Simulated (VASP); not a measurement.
# CdF2 (Fm-3m) in VASP: notebook

CdF2 is run at these levels: PBE; tasks: single point.

Program: VASP 6.6.1. These are calculated values, not measurements. Logs are shortened: lines on timing, memory, paths and dates and some standing lists are left out, and cuts for length are marked.

## (1) The cell of the first run

The structure is cubic, space group Fm-3m (No. 225). Conventional cell: a = 5.401 Å, b = 5.401 Å, c = 5.401 Å, α = 90.00°, β = 90.00°, γ = 90.00°. Cd (site symmetry m-3m) has 8 F at 2.34 Å within 3.1 Å. Within 3.1 Å of F (site symmetry -43m) lie 4 Cd at 2.34 Å and 6 F at 2.70 Å.

## (2) Single point, PBE

INCAR

```
SYSTEM = CdF2
PREC = Accurate
ENCUT = 600
EDIFF = 1E-6
ISMEAR = 0
SIGMA = 0.1
LREAL = .False.
LASPH = .True.
NELM = 120
ALGO = Normal
ISIF = 2
LWAVE = .False.
LCHARG = .False.
GGA = PE
NBANDS = 20
GGA_COMPAT = .False.
```

KPOINTS

```
Automatic mesh
0
Gamma
  6 6 6
  0 0 0
```

POSCAR

```
CdF2
1.0
    0.0000000000      2.7005188500      2.7005188500
    2.7005188500      0.0000000000      2.7005188500
    2.7005188500      2.7005188500      0.0000000000
Cd F
1 2
Direct
    0.0000000000      0.0000000000      0.0000000000
    0.2500000000      0.2500000000      0.2500000000
    0.7500000000      0.7500000000      0.7500000000
```

Potentials or basis: VASP PAW PBE potentials, release 64 (Cd, F).

The run is started by

```console
$ cat potpaw_PBE.64/Cd/POTCAR potpaw_PBE.64/F/POTCAR > POTCAR
$ mpirun -np 1 vasp_std > vasp.out
```

OUTCAR:

```text
SYSTEM = CdF2
   PREC = Accurate
   ENCUT = 600
   EDIFF = 1E-6
   ISMEAR = 0
   LREAL = .False.
   LASPH = .True.
   NELM = 120
   ISIF = 2
   GGA = PE

 ion  position               nearest neighbor table
   1  0.000  0.000  0.000-   3 2.34   3 2.34   3 2.34   2 2.34   3 2.34   2 2.34   2 2.34   2 2.34

   2  0.250  0.250  0.250-   1 2.34   1 2.34   1 2.34   1 2.34
   3  0.750  0.750  0.750-   1 2.34   1 2.34   1 2.34   1 2.34

  LATTYP: Found a face centered cubic cell.
 ALAT       =     5.4010377000

  Lattice vectors:

 A1 = (   0.0000000000,   2.7005188500,   2.7005188500)
 A2 = (   2.7005188500,   0.0000000000,   2.7005188500)
 A3 = (   2.7005188500,   2.7005188500,   0.0000000000)

Analysis of symmetry for initial positions (statically):
=====================================================================
 Subroutine PRICEL returns:
 Original cell was already a primitive cell.

 Routine SETGRP: Setting up the symmetry group for a
 face centered cubic supercell.

 Subroutine GETGRP returns: Found 48 space group operations
 (whereof 48 operations were pure point group operations)
 out of a pool of 48 trial point group operations.

The static configuration has the point symmetry O_h .

Analysis of symmetry for dynamics (positions and initial velocities):
=====================================================================
 Subroutine PRICEL returns:
 Original cell was already a primitive cell.

 Routine SETGRP: Setting up the symmetry group for a
 face centered cubic supercell.

 Subroutine GETGRP returns: Found 48 space group operations
 (whereof 48 operations were pure point group operations)
 out of a pool of 48 trial point group operations.

The dynamic configuration has the point symmetry O_h .

 Subroutine INISYM returns: Found 48 space group operations
 (whereof 48 operations are pure point group operations),
 and found     1 'primitive' translations

----------------------------------------------------------------------------------------

                                     Primitive cell

  volume of cell :      39.3887

  direct lattice vectors                    reciprocal lattice vectors
     0.000000000  2.700518850  2.700518850    -0.185149606  0.185149606  0.185149606
     2.700518850  0.000000000  2.700518850     0.185149606 -0.185149606  0.185149606
     2.700518850  2.700518850  0.000000000     0.185149606  0.185149606 -0.185149606

  length of vectors
     3.819110383  3.819110383  3.819110383     0.320688524  0.320688524  0.320688524

  position of ions in fractional coordinates (direct lattice)
     0.000000000  0.000000000  0.000000000
     0.250000000  0.250000000  0.250000000
     0.750000000  0.750000000  0.750000000

  ion indices of the primitive-cell ions
   primitive index   ion index
                 1           1
                 2           2
                 3           3

----------------------------------------------------------------------------------------

 KPOINTS: Automatic mesh

Automatic generation of k-mesh.
 Grid dimensions read from file:
 generate k-points for:    6    6    6

 Generating k-lattice:

  Cartesian coordinates                     Fractional coordinates (reciprocal lattice)
    -0.030858268  0.030858268  0.030858268     0.166666667  0.000000000  0.000000000
     0.030858268 -0.030858268  0.030858268     0.000000000  0.166666667  0.000000000
     0.030858268  0.030858268 -0.030858268     0.000000000  0.000000000  0.166666667

  Length of vectors
     0.053448087  0.053448087  0.053448087

  Shift w.r.t. Gamma in fractional coordinates (k-lattice)
     0.000000000  0.000000000  0.000000000

 Subroutine IBZKPT returns following result:
 ===========================================

 Found     16 irreducible k-points:

 Following reciprocal coordinates:
            Coordinates               Weight
  0.000000  0.000000  0.000000      1.000000
  0.166667  0.000000  0.000000      8.000000
  0.333333  0.000000  0.000000      8.000000
  0.500000  0.000000  0.000000      4.000000
  0.166667  0.166667  0.000000      6.000000
  0.333333  0.166667  0.000000     24.000000
[... 8 lines left out ...]
 -0.333333  0.333333  0.166667     24.000000
 -0.333333  0.500000  0.166667     12.000000
   k-points           NKPTS =     16   k-points in BZ     NKDIM =     16   number of bands    NBANDS=     20
   number of dos      NEDOS =    301   number of ions     NIONS =      3
   total plane-waves  NPLWV =  32768
   dimension x,y,z NGX =    32 NGY =   32 NGZ =   32
   dimension x,y,z NGXF=    64 NGYF=   64 NGZF=   64
   ions per type =               1   2
   NGX,Y,Z   is equivalent  to a cutoff of  13.93, 13.93, 13.93 a.u.
   NGXF,Y,Z  is equivalent  to a cutoff of  27.86, 27.86, 27.86 a.u.
 SYSTEM =  CdF2
   PREC   = accura    normal or accurate (medium, high low for compatibility)
   ISTART =      0    job   : 0-new  1-cont  2-samecut
   ICHARG =      2    charge: 1-file 2-atom 10-const
   ISPIN  =      1    spin polarized calculation?
   LNONCOLLINEAR =      F non collinear calculations
   LSORBIT =      F    spin-orbit coupling
   LASPH  =      T    aspherical Exc in radial PAW
   ENCUT  =  600.0 eV  44.10 Ry    6.64 a.u.   7.63  7.63  7.63*2*pi/ulx,y,z
   NELM   =    120;   NELMIN=  2; NELMDL= -5     # of ELM steps
   EDIFF  = 0.1E-05   stopping-criterion for ELM
   LREAL  =      F    real-space projection
   EDIFFG = 0.1E-04   stopping-criterion for IOM
   NSW    =      0    number of steps for IOM
   IBRION =     -1    ionic relax: 0-MD 1-quasi-New 2-CG
   NFREE  =      0    steps in history (QN), initial steepest desc. (CG)
   ISIF   =      2    stress and relaxation
   ISYM   =      2    0-nonsym 1-usesym 2-fastsym
   POTIM  = 0.5000    time-step for ionic-motion
   TEBEG  =    0.0;   TEEND  =   0.0 temperature during run
   PSTRESS=    0.0 pullay stress
   NELECT =      26.0000    total number of electrons
   NUPDOWN=      -1.0000    fix difference up-down
   EMIN   =  10.00;   EMAX   =-10.00  energy-range for DOS
   EFERMI =   0.00;   METHOD = LEGACY
   ISMEAR =     0;   SIGMA  =   0.10  broadening in eV -4-tet -1-fermi 0-gaus
   EFERMI_NEDOS =   21; number of points for ismear=-14 and -15
   IALGO  =     38    algorithm
   IMIX   =      4    mixing-type and parameters
     AMIX     =   0.40;   BMIX     =  1.00
     AMIX_MAG =   1.60;   BMIX_MAG =  1.00
  volume/ion in A,a.u.               =      13.13        88.60
  Fermi-wavevector in a.u.,A,eV,Ry     =   1.425417  2.693648 27.644520  2.031815
  Thomas-Fermi vector in A             =   2.545804
   LORBIT       =      0    0 simple, 1 ext, 2 COOP (PROOUT), +10 PAW based schemes
   GGA     = PE    functional components
   LHFCALC =     F    Hartree Fock is set to
   AEXX    =    0.0000 exact exchange contribution
   IVDW    =     0    specifies the selected vdW correction
   LEPSILON=     F    determine dielectric tensor
   LRPA    =     F    only Hartree local field effects (RPA)
 non-spin polarized calculation
 Gauss-broadening in eV      SIGMA  =   0.10
  energy-cutoff  :      600.00
  volume of cell :       39.39
 maximum number of plane-waves:      1363
 NGX is ok and might be reduce to    32

 number of electron      25.9999990 magnetization

 Free energy of the ion-electron system (eV)
  ---------------------------------------------------
  ext. energy  EPLUGINS =         0.00000000
  ---------------------------------------------------
  free energy    TOTEN  =       -10.87373934 eV

  energy without entropy =      -10.87373934  energy(sigma->0) =      -10.87373934

 E-fermi :  -0.8505     XC(G=0): -10.3724

 val. band max:       -1.3881141198   @ k =  -0.3333   0.5000   0.1667
 cond. band min:       1.6750833042   @ k =   0.0000   0.0000   0.0000
 fundamental gap:      3.0631974239
 Fermi energy:        -0.8504765554

 k-point     1 :       0.0000    0.0000    0.0000
  band No.  band energies     occupation
      1     -22.1339      2.00000
      2     -21.0487      2.00000
      3      -6.9615      2.00000
      4      -6.9615      2.00000
      5      -6.9615      2.00000
      6      -5.7850      2.00000
[... 12 lines left out ...]
     19      18.4795      0.00000
     20      18.4795      0.00000

 k-point     2 :       0.1667    0.0000    0.0000
  band No.  band energies     occupation
      1     -22.0489      2.00000
      2     -21.1243      2.00000
      3      -6.8632      2.00000
      4      -6.8632      2.00000
      5      -6.6781      2.00000
      6      -5.8108      2.00000
[... 12 lines left out ...]
     19      17.8496      0.00000
     20      17.8496      0.00000

 k-point     3 :       0.3333    0.0000    0.0000
  band No.  band energies     occupation
      1     -21.8344      2.00000
      2     -21.3160      2.00000
      3      -6.6898      2.00000
      4      -6.6898      2.00000
      5      -5.9954      2.00000
      6      -5.7892      2.00000
[... 12 lines left out ...]
     19      17.0622      0.00000
     20      17.8802      0.00000

 k-point     4 :       0.5000    0.0000    0.0000
  band No.  band energies     occupation
      1     -21.6046      2.00000
      2     -21.5322      2.00000
      3      -6.6291      2.00000
      4      -6.6291      2.00000
      5      -5.7155      2.00000
      6      -5.7155      2.00000
[... 12 lines left out ...]
     19      16.7673      0.00000
     20      17.3289      0.00000

 k-point     5 :       0.1667    0.1667    0.0000
  band No.  band energies     occupation
      1     -22.0244      2.00000
      2     -21.1438      2.00000
      3      -6.8092      2.00000
      4      -6.8092      2.00000
      5      -6.6110      2.00000
      6      -5.9289      2.00000
[... 12 lines left out ...]
     19      18.7467      0.00000
     20      19.1010      0.00000
[... 169 lines left out ...]
      6      -5.6718      2.00000
[... 12 lines left out ...]
     19      18.0141      0.00000
     20      20.0374      0.00000

 k-point    14 :       0.5000    0.3333    0.1667
  band No.  band energies     occupation
      1     -21.7192      2.00000
      2     -21.3999      2.00000
      3      -6.5031      2.00000
      4      -6.3670      2.00000
      5      -6.1229      2.00000
      6      -5.7873      2.00000
[... 12 lines left out ...]
     19      17.9395      0.00000
     20      19.9793      0.00000

 k-point    15 :      -0.3333    0.3333    0.1667
  band No.  band energies     occupation
      1     -21.5614      2.00000
      2     -21.5432      2.00000
      3      -6.4503      2.00000
      4      -6.2661      2.00000
      5      -5.9259      2.00000
      6      -5.8523      2.00000
[... 12 lines left out ...]
     19      17.5463      0.00000
     20      20.4135      0.00000

 k-point    16 :      -0.3333    0.5000    0.1667
  band No.  band energies     occupation
      1     -21.6115      2.00000
      2     -21.4810      2.00000
      3      -6.5214      2.00000
      4      -6.0231      2.00000
      5      -5.9628      2.00000
      6      -5.8915      2.00000
[... 12 lines left out ...]
     19      18.8397      0.00000
     20      19.2703      0.00000

------------------------ aborting loop because EDIFF is reached ----------------------------------------

  FORCE on cell =-STRESS in cart. coord.  units (eV):
  Direction    XX          YY          ZZ          XY          YZ          ZX
  --------------------------------------------------------------------------------------
  -------------------------------------------------------------------------------------
  Total        1.2639393      1.2639393      1.2639393     -0.0000000      0.0000000      0.0000000
  in kB       51.4120793     51.4120793     51.4120793     -0.0000000      0.0000000      0.0000000
  external PRESSURE =      51.4120793 kB  Pullay stress =       0.0000000 kB

 VOLUME and BASIS-vectors are now :
 -----------------------------------------------------------------------------
  energy-cutoff  :      600.00
  volume of cell :       39.39
      direct lattice vectors                 reciprocal lattice vectors
     0.000000000  2.700518850  2.700518850    -0.185149606  0.185149606  0.185149606
     2.700518850  0.000000000  2.700518850     0.185149606 -0.185149606  0.185149606
     2.700518850  2.700518850  0.000000000     0.185149606  0.185149606 -0.185149606

 POSITION                                       TOTAL-FORCE (eV/Angst)
 -----------------------------------------------------------------------------------
      0.00000      0.00000      0.00000         0.000000      0.000000     -0.000000
      1.35026      1.35026      1.35026        -0.000000     -0.000000     -0.000000
      4.05078      4.05078      4.05078         0.000000      0.000000      0.000000
 -----------------------------------------------------------------------------------
    total drift:                                0.000000     -0.000000      0.000000

  FREE ENERGIE OF THE ION-ELECTRON SYSTEM (eV)
  ---------------------------------------------------
  free  energy   TOTEN  =       -10.8737393395 eV

  energy  without entropy=      -10.8737393395  energy(sigma->0) =      -10.87373934
```

Run time: 19 s. Hardware: 1 thread of Intel Xeon 8481C, shared host; peak memory 0.17 GiB.

What came out:

| Quantity | Value |
| --- | --- |
| Free energy | -10.8737 eV |
| Pressure | 5.1 GPa |
| Band gap on the k mesh | 3.06 eV (least direct gap 3.55 eV) |

Caveat: the cell stands under pressure.

## (3) Single point, PBE

This run uses another cell than the first one, of 13.72 Å³/atom.

INCAR

```
PREC = Accurate ; ENCUT = 600
EDIFF = 1E-6 ; ISMEAR = 0
SIGMA = 0.1 ; LREAL = False
LASPH = True ; NELM = 120
ALGO = Normal ; ISIF = 2
LWAVE = False ; LCHARG = False
GGA = PE ; NBANDS = 20
GGA_COMPAT = False
```

KPOINTS

```
regular mesh
0
Gamma
  6 6 6
```

POSCAR

```
CdF2
1.0
    0.0000000000      2.7401552331      2.7401552331
    2.7401552331      0.0000000000      2.7401552331
    2.7401552331      2.7401552331      0.0000000000
Cd F
1 2
Direct
    0.0000000000      0.0000000000      0.0000000000
    0.2500000000      0.2500000000      0.2500000000
    0.7500000000      0.7500000000      0.7500000000
```

Potentials or basis: VASP PAW PBE potentials, release 64 (Cd, F).

The run is started by

```console
$ cat potpaw_PBE.64/Cd/POTCAR potpaw_PBE.64/F/POTCAR > POTCAR
$ mpirun -np 1 vasp_std > vasp.out
```

Run time: 13 s. Hardware: 1 thread of Intel Xeon 8481C, shared host; peak memory 0.17 GiB.

It converged, with:

```
Free energy            : -10.9084 eV
Pressure               : 0.4 GPa
Band gap on the k mesh : 2.91 eV (least direct gap 3.45 eV)
```

Levels at points of the mesh, in eV from the valence-band top:
| k point | band 9 | band 10 | band 11 | band 12 | band 13 | band 14 | band 15 | band 16 | band 17 | band 18 |
| --- | --- | --- | --- | --- | --- | --- | --- | --- | --- | --- |
| (0.00, 0.00, 0.00) | -0.83 | -0.83 | -0.54 | -0.54 | -0.54 | 2.91 | 12.47 | 12.47 | 12.47 | 17.19 |
| (0.50, 0.00, 0.00) | -2.04 | -1.64 | -1.64 | -0.41 | -0.41 | 6.81 | 9.00 | 14.07 | 14.07 | 17.84 |
| (0.50, 0.50, 0.00) | -2.68 | -2.68 | -0.39 | -0.06 | -0.06 | 7.61 | 9.39 | 11.83 | 13.85 | 13.85 |
